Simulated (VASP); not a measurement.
# Li (C2/m) in VASP: relaxation of cell and atoms with PBE

Aim: the relaxation of cell and atoms of Li with PBE.

Program: VASP 6.6.1. These are calculated values, not measurements. Logs are shortened: lines on timing, memory, paths and dates and some standing lists are left out, and cuts for length are marked.

## Step 1: The cell of the first run

It takes space group C2/m (No. 12, monoclinic). Conventional cell: a = 5.114 Å, b = 3.106 Å, c = 2.923 Å, α = 90.00°, β = 120.70°, γ = 90.00°. Li (site symmetry 2/m) has 12 Li at 2.92 to 3.14 Å within 3.8 Å.

## Step 2: Relaxation of cell and atoms, PBE

Contents of INCAR:

```
PREC = Accurate ; ENCUT = 600
EDIFF = 1E-6 ; ISMEAR = 0
SIGMA = 0.1 ; LREAL = F
LASPH = T ; NELM = 100
ALGO = Normal ; ISIF = 3
LWAVE = F ; LCHARG = F
GGA = PE ; IBRION = 2
NSW = 100 ; EDIFFG = -0.01
```

Contents of KPOINTS:

```
regular mesh
0
Gamma
  22 22 22
```

Contents of POSCAR:

```
Li
1.0
    2.5571695471     -1.5532281416      0.0000000000
    2.5571695471      1.5532281416      0.0000000000
   -1.4924417173      0.0000000000      2.5131021707
Li
1
Direct
    0.0000000000      0.0000000000      0.5000000000
```

Potentials or basis: VASP PAW PBE potentials, release 64 (Li_sv).

Command:

```bash
$ cat potpaw_PBE.64/Li_sv/POTCAR > POTCAR
$ mpirun -np 1 vasp_std > vasp.out
```

OUTCAR:

```text
PREC = Accurate
   ENCUT = 600
   EDIFF = 1E-6
   ISMEAR = 0
   LREAL = F
   LASPH = T
   NELM = 100
   ISIF = 3
   GGA = PE
   IBRION = 2
   NSW = 100
   EDIFFG = -0.01

 ion  position               nearest neighbor table
   1  0.000  0.000  0.500-

  LATTYP: Found a base centered monoclinic cell.
 ALAT       =     5.1143390942
 B/A-ratio  =     0.6074013134
 C/A-ratio  =     0.5715014423
 COS(beta)  =    -0.5106114272

  Lattice vectors:

 A1 = (   2.5571695471,  -1.5532281416,   0.0000000000)
 A2 = (   2.5571695471,   1.5532281416,   0.0000000000)
 A3 = (  -1.4924417173,   0.0000000000,   2.5131021707)

Analysis of symmetry for initial positions (statically):
=====================================================================
 Subroutine PRICEL returns:
 Original cell was already a primitive cell.

 Routine SETGRP: Setting up the symmetry group for a
 base centered monoclinic supercell.

 Subroutine GETGRP returns: Found  4 space group operations
 (whereof  4 operations were pure point group operations)
 out of a pool of  4 trial point group operations.

The static configuration has the point symmetry C_2h.

Analysis of symmetry for dynamics (positions and initial velocities):
=====================================================================
 Subroutine PRICEL returns:
 Original cell was already a primitive cell.

 Routine SETGRP: Setting up the symmetry group for a
 base centered monoclinic supercell.

 Subroutine GETGRP returns: Found  4 space group operations
 (whereof  4 operations were pure point group operations)
 out of a pool of  4 trial point group operations.

The dynamic configuration has the point symmetry C_2h.

 Subroutine INISYM returns: Found  4 space group operations
 (whereof  4 operations are pure point group operations),
 and found     1 'primitive' translations

----------------------------------------------------------------------------------------

                                     Primitive cell

  volume of cell :      19.9634

  direct lattice vectors                    reciprocal lattice vectors
     2.557169547 -1.553228142  0.000000000     0.195528685 -0.321910212  0.116117510
     2.557169547  1.553228142  0.000000000     0.195528685  0.321910212  0.116117510
    -1.492441717  0.000000000  2.513102171     0.000000000  0.000000000  0.397914582

  length of vectors
     2.991928099  2.991928099  2.922852169     0.394133134  0.394133134  0.397914582

  position of ions in fractional coordinates (direct lattice)
     0.000000000  0.000000000  0.500000000

  ion indices of the primitive-cell ions
   primitive index   ion index
                 1           1

----------------------------------------------------------------------------------------

 KPOINTS: regular mesh

Automatic generation of k-mesh.
 Grid dimensions read from file:
 generate k-points for:   22   22   22

 Generating k-lattice:

  Cartesian coordinates                     Fractional coordinates (reciprocal lattice)
     0.008887668 -0.014632282  0.005278069     0.045454545  0.000000000  0.000000000
     0.008887668  0.014632282  0.005278069     0.000000000  0.045454545  0.000000000
     0.000000000  0.000000000  0.018087026     0.000000000  0.000000000  0.045454545

  Length of vectors
     0.017915142  0.017915142  0.018087026

  Shift w.r.t. Gamma in fractional coordinates (k-lattice)
     0.000000000  0.000000000  0.000000000

 Subroutine IBZKPT returns following result:
 ===========================================

 Found   2796 irreducible k-points:

 Following reciprocal coordinates:
            Coordinates               Weight
  0.000000  0.000000  0.000000      1.000000
  0.045455  0.000000 -0.000000      4.000000
  0.090909  0.000000 -0.000000      4.000000
  0.136364  0.000000  0.000000      4.000000
  0.181818  0.000000  0.000000      4.000000
  0.227273  0.000000  0.000000      4.000000
[... 16 lines left out ...]
  0.500000  0.045455  0.000000      4.000000
 -0.454545  0.045455  0.000000      4.000000
 [... further k-points ...]
   k-points           NKPTS =   2796   k-points in BZ     NKDIM =   2796   number of bands    NBANDS=      5
   number of dos      NEDOS =    301   number of ions     NIONS =      1
   total plane-waves  NPLWV =  13824
   dimension x,y,z NGX =    24 NGY =   24 NGZ =   24
   dimension x,y,z NGXF=    48 NGYF=   48 NGZF=   48
   ions per type =               1
   NGX,Y,Z   is equivalent  to a cutoff of  13.34, 13.34, 13.65 a.u.
   NGXF,Y,Z  is equivalent  to a cutoff of  26.67, 26.67, 27.30 a.u.
 SYSTEM =  unknown system
   PREC   = accura    normal or accurate (medium, high low for compatibility)
   ISTART =      0    job   : 0-new  1-cont  2-samecut
   ICHARG =      2    charge: 1-file 2-atom 10-const
   ISPIN  =      1    spin polarized calculation?
   LNONCOLLINEAR =      F non collinear calculations
   LSORBIT =      F    spin-orbit coupling
   LASPH  =      T    aspherical Exc in radial PAW
   ENCUT  =  600.0 eV  44.10 Ry    6.64 a.u.   5.98  5.98  5.84*2*pi/ulx,y,z
   NELM   =    100;   NELMIN=  2; NELMDL= -5     # of ELM steps
   EDIFF  = 0.1E-05   stopping-criterion for ELM
   LREAL  =      F    real-space projection
   EDIFFG = -.1E-01   stopping-criterion for IOM
   NSW    =    100    number of steps for IOM
   IBRION =      2    ionic relax: 0-MD 1-quasi-New 2-CG
   NFREE  =      1    steps in history (QN), initial steepest desc. (CG)
   ISIF   =      3    stress and relaxation
   ISYM   =      2    0-nonsym 1-usesym 2-fastsym
   POTIM  = 0.5000    time-step for ionic-motion
   TEBEG  =    0.0;   TEEND  =   0.0 temperature during run
   PSTRESS=    0.0 pullay stress
   NELECT =       3.0000    total number of electrons
   NUPDOWN=      -1.0000    fix difference up-down
   EMIN   =  10.00;   EMAX   =-10.00  energy-range for DOS
   EFERMI =   0.00;   METHOD = LEGACY
   ISMEAR =     0;   SIGMA  =   0.10  broadening in eV -4-tet -1-fermi 0-gaus
   EFERMI_NEDOS =   21; number of points for ismear=-14 and -15
   IALGO  =     38    algorithm
   IMIX   =      4    mixing-type and parameters
     AMIX     =   0.40;   BMIX     =  1.00
     AMIX_MAG =   1.60;   BMIX_MAG =  1.00
  volume/ion in A,a.u.               =      19.96       134.72
  Fermi-wavevector in a.u.,A,eV,Ry     =   0.870369  1.644760 10.306997  0.757543
  Thomas-Fermi vector in A             =   1.989325
   LORBIT       =      0    0 simple, 1 ext, 2 COOP (PROOUT), +10 PAW based schemes
   GGA     = PE    functional components
   LHFCALC =     F    Hartree Fock is set to
   AEXX    =    0.0000 exact exchange contribution
   IVDW    =     0    specifies the selected vdW correction
   LEPSILON=     F    determine dielectric tensor
   LRPA    =     F    only Hartree local field effects (RPA)
 conjugate gradient relaxation of ions
 non-spin polarized calculation
 Gauss-broadening in eV      SIGMA  =   0.10
  energy-cutoff  :      600.00
  volume of cell :       19.96
 maximum number of plane-waves:       683
   NGX = 11   NGY = 11   NGZ = 11

--------------------------------------- Ionic step        1  -------------------------------------------

 number of electron       3.0000002 magnetization

 Free energy of the ion-electron system (eV)
  ---------------------------------------------------
  ext. energy  EPLUGINS =         0.00000000
  ---------------------------------------------------
  free energy    TOTEN  =        -1.90160025 eV

  energy without entropy =       -1.89911945  energy(sigma->0) =       -1.90035985

------------------------ aborting loop because EDIFF is reached ----------------------------------------

  FORCE on cell =-STRESS in cart. coord.  units (eV):
  Direction    XX          YY          ZZ          XY          YZ          ZX
  --------------------------------------------------------------------------------------
  -------------------------------------------------------------------------------------
  Total        0.0844742     -0.0698781      0.0077326      0.0000000      0.0000000     -0.0763151
  in kB        6.7795289     -5.6081164      0.6205827      0.0000000      0.0000000     -6.1247225
  external PRESSURE =       0.5973317 kB  Pullay stress =       0.0000000 kB

 VOLUME and BASIS-vectors are now :
 -----------------------------------------------------------------------------
  energy-cutoff  :      600.00
  volume of cell :       19.96
      direct lattice vectors                 reciprocal lattice vectors
     2.557169547 -1.553228142  0.000000000     0.195528685 -0.321910212  0.116117510
     2.557169547  1.553228142  0.000000000     0.195528685  0.321910212  0.116117510
    -1.492441717  0.000000000  2.513102171     0.000000000  0.000000000  0.397914582
[... 211 lines left out ...]
 POSITION                                       TOTAL-FORCE (eV/Angst)
 -----------------------------------------------------------------------------------
     -0.82293      0.00000      1.27318         0.000000      0.000000      0.000000
 -----------------------------------------------------------------------------------
    total drift:                               -0.000000     -0.000000      0.000000

  FREE ENERGIE OF THE ION-ELECTRON SYSTEM (eV)
  ---------------------------------------------------
  free  energy   TOTEN  =        -1.9071895676 eV

  energy  without entropy=       -1.9047311473  energy(sigma->0) =       -1.90596036

--------------------------------------- Ionic step        8  -------------------------------------------

 number of electron       2.9999995 magnetization

 Free energy of the ion-electron system (eV)
  ---------------------------------------------------
  ext. energy  EPLUGINS =         0.00000000
  ---------------------------------------------------
  free energy    TOTEN  =        -1.90720948 eV

  energy without entropy =       -1.90474801  energy(sigma->0) =       -1.90597875

 E-fermi :   0.6690     XC(G=0):  -7.0716

 val. band max:        0.6689176764   @ k =  -0.2273   0.4545   0.2273
 cond. band min:       0.6717810129   @ k =  -0.4545   0.5000   0.2727
 fundamental gap:      0.0028633365
 Fermi energy:         0.6690026452

 k-point     1 :       0.0000    0.0000    0.0000
  band No.  band energies     occupation
      1     -45.8494      2.00000
      2      -2.9205      2.00000
      3      15.0699      0.00000
      4      15.1337      0.00000
      5      15.1579      0.00000

 k-point     2 :       0.0455    0.0000   -0.0000
  band No.  band energies     occupation
      1     -45.8490      2.00000
      2      -2.8833      2.00000
      3      14.7026      0.00000
      4      14.9893      0.00000
      5      15.0583      0.00000

 k-point     3 :       0.0909    0.0000   -0.0000
  band No.  band energies     occupation
      1     -45.8479      2.00000
      2      -2.7716      2.00000
      3      13.6118      0.00000
      4      14.7632      0.00000
      5      14.8252      0.00000
[... 153 lines left out ...]
 k-point    23 :       0.5000    0.0455    0.0000
  band No.  band energies     occupation
      1     -45.8304      2.00000
      2       0.6544      1.16403
      3       3.6752      0.00000
      4      13.0175      0.00000
      5      13.2827      0.00000

 k-point    24 :      -0.4545    0.0455    0.0000
  band No.  band energies     occupation
      1     -45.8305      2.00000
      2       0.5860      1.75948
      3       3.7703      0.00000
      4      12.8647      0.00000
      5      13.4437      0.00000

 [... further k-points ...]

------------------------ aborting loop because EDIFF is reached ----------------------------------------

  FORCE on cell =-STRESS in cart. coord.  units (eV):
  Direction    XX          YY          ZZ          XY          YZ          ZX
  --------------------------------------------------------------------------------------
  -------------------------------------------------------------------------------------
  Total       -0.0065187      0.0017420      0.0000156      0.0000000      0.0000000     -0.0033096
  in kB       -0.5210178      0.1392341      0.0012478      0.0000000      0.0000000     -0.2645303
  external PRESSURE =      -0.1268453 kB  Pullay stress =       0.0000000 kB

 VOLUME and BASIS-vectors are now :
 -----------------------------------------------------------------------------
  energy-cutoff  :      600.00
  volume of cell :       20.05
      direct lattice vectors                 reciprocal lattice vectors
     2.658800791 -1.514989010 -0.097282448     0.192612286 -0.330035397  0.124562033
     2.658800791  1.514989010 -0.097282448     0.192612286  0.330035397  0.124562033
    -1.648133334  0.000000000  2.548535239     0.014704756  0.000000000  0.401891794

 POSITION                                       TOTAL-FORCE (eV/Angst)
 -----------------------------------------------------------------------------------
      1.83473     -1.51499      1.17699         0.000000      0.000000      0.000000
 -----------------------------------------------------------------------------------
    total drift:                                0.000000     -0.000000     -0.000000

  FREE ENERGIE OF THE ION-ELECTRON SYSTEM (eV)
  ---------------------------------------------------
  free  energy   TOTEN  =        -1.9072094782 eV

  energy  without entropy=       -1.9047480139  energy(sigma->0) =       -1.90597875

 reached required accuracy - stopping structural energy minimisation
```

Run time: 5.5 min. Hardware: 1 thread of Intel Xeon Platinum 8488C (Sapphire Rapids), shared host; peak memory 0.4 GiB.

What came out:

```yaml
Free_energy: -1.9072 eV
Relaxed_volume: 20.05 Å³/atom
Relaxed_cell: a = 3.062 Å, b = 3.062 Å, c = 3.035 Å, α = 119.89°, β = 119.89°, γ = 59.32°
Space_group_after_relaxing_to_0.1_Å: Fm-3m (No. 225)
Energy_gained_by_relaxing: 5.6 meV/atom
Ionic_steps: 8
Pressure_after_relaxing: 0.0 GPa
Band_gap_on_the_k_mesh: zero (an odd number of electrons rules out a gap without spin polarisation)
```

Step by step:
```csv
step,energy change (eV),largest force (eV/Å),pressure (GPa),volume (Å³)
1,0.0000,0.0000,0.06,19.96
2,-0.0011,0.0000,0.04,19.98
3,-0.0037,0.0000,0.00,20.04
4,-0.0053,0.0000,-0.05,20.13
5,-0.0053,0.0000,-0.04,20.11
6,-0.0055,0.0000,-0.01,20.08
7,-0.0056,0.0000,0.04,20.00
8,-0.0056,0.0000,-0.01,20.05
```

Final structure:
```
Li
1.0
     2.65880   -1.51499   -0.09728
     2.65880    1.51499   -0.09728
    -1.64813    0.00000    2.54854
Li
1
Direct
  0.00000 0.00000 0.50000
```

Caveat: the cutoff is under 1.25 times the usual one of these potentials, so pressure, stress and relaxed cells hold a basis-set (Pulay) error.
